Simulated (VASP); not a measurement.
# Ni (Fm-3m) in VASP: single point with PBEsol+D3(BJ)

Aim: the single point of Ni with PBEsol+D3(BJ).

Program: VASP 6.6.1. These are calculated values, not measurements. Logs are shortened: lines on timing, memory, paths and dates and some standing lists are left out, and cuts for length are marked.

### 1 The cell of the first run

The structure is cubic, space group Fm-3m (No. 225). Conventional cell: a = 3.430 Å, b = 3.430 Å, c = 3.430 Å, α = 90.00°, β = 90.00°, γ = 90.00°. Within 3.2 Å of Ni (site symmetry m-3m) lie 12 Ni at 2.43 Å.

### 2 Single point, PBEsol+D3(BJ), collinear spin, ferromagnetic start

INCAR

```
PREC = Accurate
ENCUT = 600
EDIFF = 1E-6
ISMEAR = 0
SIGMA = 0.1
LREAL = F
LASPH = T
NELM = 200
ALGO = Normal
ISIF = 2
LWAVE = F
LCHARG = F
ISPIN = 2
MAGMOM = 0.81
LORBIT = 11
LMAXMIX = 4
GGA = PS
IVDW = 12
NBANDS = 15
GGA_COMPAT = F
```

KPOINTS

```
Automatic mesh
0
Gamma
  20 20 20
```

POSCAR

```
Ni
1.0
    0.0000000000      1.7149277379      1.7149277379
    1.7149277379      0.0000000000      1.7149277379
    1.7149277379      1.7149277379      0.0000000000
Ni
1
Direct
    0.0000000000      0.0000000000      0.0000000000
```

Potentials or basis: VASP PAW PBE potentials, release 64 (Ni).

Command:

```console
$ cat potpaw_PBE.64/Ni/POTCAR > POTCAR
$ mpirun -np 1 vasp_std > vasp.out
```

OUTCAR:

```text
PREC = Accurate
   ENCUT = 600
   EDIFF = 1E-6
   ISMEAR = 0
   LREAL = F
   LASPH = T
   NELM = 200
   ISIF = 2
   ISPIN = 2
   LORBIT = 11
   GGA = PS
   IVDW = 12
 IVDW          = 12

 ion  position               nearest neighbor table
   1  0.000  0.000  0.000-

  LATTYP: Found a face centered cubic cell.
 ALAT       =     3.4298554758

  Lattice vectors:

 A1 = (   0.0000000000,   1.7149277379,   1.7149277379)
 A2 = (   1.7149277379,   0.0000000000,   1.7149277379)
 A3 = (   1.7149277379,   1.7149277379,   0.0000000000)

Analysis of symmetry for initial positions (statically):
=====================================================================
 Subroutine PRICEL returns:
 Original cell was already a primitive cell.

 Routine SETGRP: Setting up the symmetry group for a
 face centered cubic supercell.

 Subroutine GETGRP returns: Found 48 space group operations
 (whereof 48 operations were pure point group operations)
 out of a pool of 48 trial point group operations.

The static configuration has the point symmetry O_h .

Analysis of symmetry for dynamics (positions and initial velocities):
=====================================================================
 Subroutine PRICEL returns:
 Original cell was already a primitive cell.

 Routine SETGRP: Setting up the symmetry group for a
 face centered cubic supercell.

 Subroutine GETGRP returns: Found 48 space group operations
 (whereof 48 operations were pure point group operations)
 out of a pool of 48 trial point group operations.

The dynamic configuration has the point symmetry O_h .

Analysis of structural, dynamic, and magnetic symmetry:
=====================================================================
 Subroutine PRICEL returns:
 Original cell was already a primitive cell.

 Routine SETGRP: Setting up the symmetry group for a
 face centered cubic supercell.

 Subroutine GETGRP returns: Found 48 space group operations
 (whereof 48 operations were pure point group operations)
 out of a pool of 48 trial point group operations.

The overall configuration has the point symmetry O_h .

 Subroutine INISYM returns: Found 48 space group operations
 (whereof 48 operations are pure point group operations),
 and found     1 'primitive' translations

----------------------------------------------------------------------------------------

                                     Primitive cell

  volume of cell :      10.0871

  direct lattice vectors                    reciprocal lattice vectors
     0.000000000  1.714927738  1.714927738    -0.291557474  0.291557474  0.291557474
     1.714927738  0.000000000  1.714927738     0.291557474 -0.291557474  0.291557474
     1.714927738  1.714927738  0.000000000     0.291557474  0.291557474 -0.291557474

  length of vectors
     2.425274065  2.425274065  2.425274065     0.504992359  0.504992359  0.504992359

  position of ions in fractional coordinates (direct lattice)
     0.000000000  0.000000000  0.000000000

  ion indices of the primitive-cell ions
   primitive index   ion index
                 1           1

----------------------------------------------------------------------------------------

 KPOINTS: Automatic mesh

Automatic generation of k-mesh.
 Grid dimensions read from file:
 generate k-points for:   20   20   20

 Generating k-lattice:

  Cartesian coordinates                     Fractional coordinates (reciprocal lattice)
    -0.014577874  0.014577874  0.014577874     0.050000000  0.000000000  0.000000000
     0.014577874 -0.014577874  0.014577874     0.000000000  0.050000000  0.000000000
     0.014577874  0.014577874 -0.014577874     0.000000000  0.000000000  0.050000000

  Length of vectors
     0.025249618  0.025249618  0.025249618

  Shift w.r.t. Gamma in fractional coordinates (k-lattice)
     0.000000000  0.000000000  0.000000000

 Subroutine IBZKPT returns following result:
 ===========================================

 Found    256 irreducible k-points:

 Following reciprocal coordinates:
            Coordinates               Weight
  0.000000  0.000000  0.000000      1.000000
  0.050000  0.000000  0.000000      8.000000
  0.100000  0.000000  0.000000      8.000000
  0.150000  0.000000  0.000000      8.000000
  0.200000  0.000000  0.000000      8.000000
  0.250000  0.000000  0.000000      8.000000
[... 16 lines left out ...]
 -0.400000  0.050000  0.000000     24.000000
 -0.350000  0.050000  0.000000     24.000000
 [... further k-points ...]
   k-points           NKPTS =    256   k-points in BZ     NKDIM =    256   number of bands    NBANDS=     15
   number of dos      NEDOS =    301   number of ions     NIONS =      1
   total plane-waves  NPLWV =   8000
   dimension x,y,z NGX =    20 NGY =   20 NGZ =   20
   dimension x,y,z NGXF=    40 NGYF=   40 NGZF=   40
   ions per type =               1
   NGX,Y,Z   is equivalent  to a cutoff of  13.71, 13.71, 13.71 a.u.
   NGXF,Y,Z  is equivalent  to a cutoff of  27.42, 27.42, 27.42 a.u.
 SYSTEM =  unknown system
   PREC   = accura    normal or accurate (medium, high low for compatibility)
   ISTART =      0    job   : 0-new  1-cont  2-samecut
   ICHARG =      2    charge: 1-file 2-atom 10-const
   ISPIN  =      2    spin polarized calculation?
   LNONCOLLINEAR =      F non collinear calculations
   LSORBIT =      F    spin-orbit coupling
   LASPH  =      T    aspherical Exc in radial PAW
   ENCUT  =  600.0 eV  44.10 Ry    6.64 a.u.   4.84  4.84  4.84*2*pi/ulx,y,z
   NELM   =    200;   NELMIN=  2; NELMDL= -5     # of ELM steps
   EDIFF  = 0.1E-05   stopping-criterion for ELM
   LREAL  =      F    real-space projection
   EDIFFG = 0.1E-04   stopping-criterion for IOM
   NSW    =      0    number of steps for IOM
   IBRION =     -1    ionic relax: 0-MD 1-quasi-New 2-CG
   NFREE  =      0    steps in history (QN), initial steepest desc. (CG)
   ISIF   =      2    stress and relaxation
   ISYM   =      2    0-nonsym 1-usesym 2-fastsym
   POTIM  = 0.5000    time-step for ionic-motion
   TEBEG  =    0.0;   TEEND  =   0.0 temperature during run
   PSTRESS=    0.0 pullay stress
   NELECT =      10.0000    total number of electrons
   NUPDOWN=      -1.0000    fix difference up-down
   EMIN   =  10.00;   EMAX   =-10.00  energy-range for DOS
   EFERMI =   0.00;   METHOD = LEGACY
   ISMEAR =     0;   SIGMA  =   0.10  broadening in eV -4-tet -1-fermi 0-gaus
   EFERMI_NEDOS =   21; number of points for ismear=-14 and -15
   IALGO  =     38    algorithm
   IMIX   =      4    mixing-type and parameters
     AMIX     =   0.40;   BMIX     =  1.00
     AMIX_MAG =   1.60;   BMIX_MAG =  1.00
  volume/ion in A,a.u.               =      10.09        68.07
  Fermi-wavevector in a.u.,A,eV,Ry     =   1.632372  3.084735 36.254584  2.664637
  Thomas-Fermi vector in A             =   2.724353
   LORBIT       =     11    0 simple, 1 ext, 2 COOP (PROOUT), +10 PAW based schemes
   GGA     = PS    functional components
   LHFCALC =     F    Hartree Fock is set to
   AEXX    =    0.0000 exact exchange contribution
   IVDW    =    12    specifies the selected vdW correction
   LEPSILON=     F    determine dielectric tensor
   LRPA    =     F    only Hartree local field effects (RPA)
 spin polarized calculation
 Gauss-broadening in eV      SIGMA  =   0.10
  energy-cutoff  :      600.00
  volume of cell :       10.09
 maximum number of plane-waves:       345
   NGX =  9   NGY =  9   NGZ =  9

 number of electron      10.0000000 magnetization       0.8100000

 number of electron       9.9999992 magnetization       0.6183644

 Free energy of the ion-electron system (eV)
  ---------------------------------------------------
  ext. energy  EPLUGINS =         0.00000000
  ---------------------------------------------------
  free energy    TOTEN  =        -6.13349788 eV

  energy without entropy =       -6.12533039  energy(sigma->0) =       -6.12941413

 E-fermi :  10.2998     XC(G=0): -13.8908

 val. band max:       10.2992711057   @ k =   0.4000   0.0000   0.0000
 cond. band min:      10.3007740909   @ k =   0.4500   0.1500   0.0500
 fundamental gap:      0.0015029852
 Fermi energy:        10.2997551132

 spin component 1

 k-point     1 :       0.0000    0.0000    0.0000
  band No.  band energies     occupation
      1       0.6981      1.00000
      2       7.6717      1.00000
      3       7.6717      1.00000
      4       7.6717      1.00000
      5       8.9730      1.00000
      6       8.9730      1.00000
      7      34.6354      0.00000
      8      39.0730      0.00000
      9      39.0730      0.00000
     10      39.0730      0.00000
     11      42.2712      0.00000
     12      42.2712      0.00000
     13      42.2712      0.00000
     14      45.0964      0.00000
     15      52.2608      0.00000
[... 397 lines left out ...]
 k-point    24 :      -0.3500    0.0500    0.0000
  band No.  band energies     occupation
      1       4.6763      1.00000
      2       7.7522      1.00000
      3       7.8134      1.00000
      4       7.9100      1.00000
      5       9.3595      1.00000
      6       9.7424      1.00000
      7      20.0344      0.00000
      8      32.7740      0.00000
      9      35.3941      0.00000
     10      37.5889      0.00000
     11      39.4270      0.00000
     12      41.3606      0.00000
     13      45.9433      0.00000
     14      52.9206      0.00000
     15      53.9897      0.00000

 [... further k-points ...]

 spin component 2

 k-point     1 :       0.0000    0.0000    0.0000
  band No.  band energies     occupation
      1       0.6926      1.00000
      2       8.3849      1.00000
      3       8.3849      1.00000
      4       8.3849      1.00000
      5       9.5788      1.00000
      6       9.5788      1.00000
      7      34.5343      0.00000
      8      39.0712      0.00000
      9      39.0712      0.00000
     10      39.0712      0.00000
     11      42.3993      0.00000
     12      42.3993      0.00000
     13      42.3993      0.00000
     14      45.0137      0.00000
     15      52.4750      0.00000
[... 397 lines left out ...]
 k-point    24 :      -0.3500    0.0500    0.0000
  band No.  band energies     occupation
      1       4.9045      1.00000
      2       8.2550      1.00000
      3       8.3844      1.00000
      4       8.4370      1.00000
      5      10.0741      0.99929
      6      10.4260      0.03713
      7      20.2982      0.00000
      8      32.7612      0.00000
      9      35.4375      0.00000
     10      37.7022      0.00000
     11      39.4944      0.00000
     12      41.4135      0.00000
     13      46.0415      0.00000
     14      53.0182      0.00000
     15      54.5637      0.00000

 [... further k-points ...]

------------------------ aborting loop because EDIFF is reached ----------------------------------------

 Edisp (eV)   -0.45023

 E8    (eV) :    -0.2951

  FORCE on cell =-STRESS in cart. coord.  units (eV):
  Direction    XX          YY          ZZ          XY          YZ          ZX
  --------------------------------------------------------------------------------------
  -------------------------------------------------------------------------------------
  Total      -0.01950    -0.01950    -0.01950     0.00000     0.00000     0.00000
  in kB      -3.09776    -3.09776    -3.09776     0.00000     0.00000     0.00000
  external pressure =       -3.10 kB  Pullay stress =        0.00 kB

 VOLUME and BASIS-vectors are now :
 -----------------------------------------------------------------------------
  energy-cutoff  :      600.00
  volume of cell :       10.09
      direct lattice vectors                 reciprocal lattice vectors
     0.000000000  1.714927738  1.714927738    -0.291557474  0.291557474  0.291557474
     1.714927738  0.000000000  1.714927738     0.291557474 -0.291557474  0.291557474
     1.714927738  1.714927738  0.000000000     0.291557474  0.291557474 -0.291557474

 POSITION                                       TOTAL-FORCE (eV/Angst)
 -----------------------------------------------------------------------------------
      0.00000      0.00000      0.00000         0.000000     -0.000000      0.000000
 -----------------------------------------------------------------------------------
    total drift:                                0.000000      0.000000      0.000000

  FREE ENERGIE OF THE ION-ELECTRON SYSTEM (eV)
  ---------------------------------------------------
  free  energy   TOTEN  =        -6.5837253066 eV

  energy  without entropy=       -6.5755578150  energy(sigma->0) =       -6.57964156

 total charge

# of ion       s       p       d       tot
------------------------------------------
    1        0.535   0.575   8.350   9.460

 magnetization (x)

# of ion       s       p       d       tot
------------------------------------------
    1       -0.006  -0.024   0.652   0.622
```

Wall time 97 s (1 thread of Intel Xeon 8481C, shared host); peak memory 0.2 GiB.

Results:

| Property | Result |
| --- | --- |
| Free energy | -6.5837 eV |
| Pressure | -0.3 GPa |
| Net moment | 0.62 μB per cell |
| Site moments | Ni +0.62 μB |
| Valence electrons inside the program's atomic spheres | Ni 9.46 |
| Dispersion energy per atom | -0.450 eV |

Levels at points of the mesh, in eV from the Fermi level:
Spin up:
```tsv
k point	band 2	band 3	band 4	band 5	band 6	band 7	band 8	band 9
(0.00, 0.00, 0.00)	-2.63	-2.63	-2.63	-1.33	-1.33	24.34	28.77	28.77
(0.50, 0.00, 0.00)	-2.63	-2.63	-0.57	-0.57	-0.48	6.20	22.79	25.95
(0.50, 0.50, 0.00)	-4.62	-0.53	-0.41	-0.41	2.44	9.89	15.48	15.48
```
Spin down:
| k point | band 3 | band 4 | band 5 | band 6 | band 7 | band 8 |
| --- | --- | --- | --- | --- | --- | --- |
| (0.00, 0.00, 0.00) | -1.91 | -1.91 | -0.72 | -0.72 | 24.23 | 28.77 |
| (0.50, 0.00, 0.00) | -2.02 | -0.51 | 0.17 | 0.17 | 6.63 | 22.69 |
| (0.50, 0.50, 0.00) | 0.11 | 0.41 | 0.41 | 2.44 | 10.16 | 15.51 |

Caveat: the PAW data sets were made with another functional, which shifts forces and pressure a little.
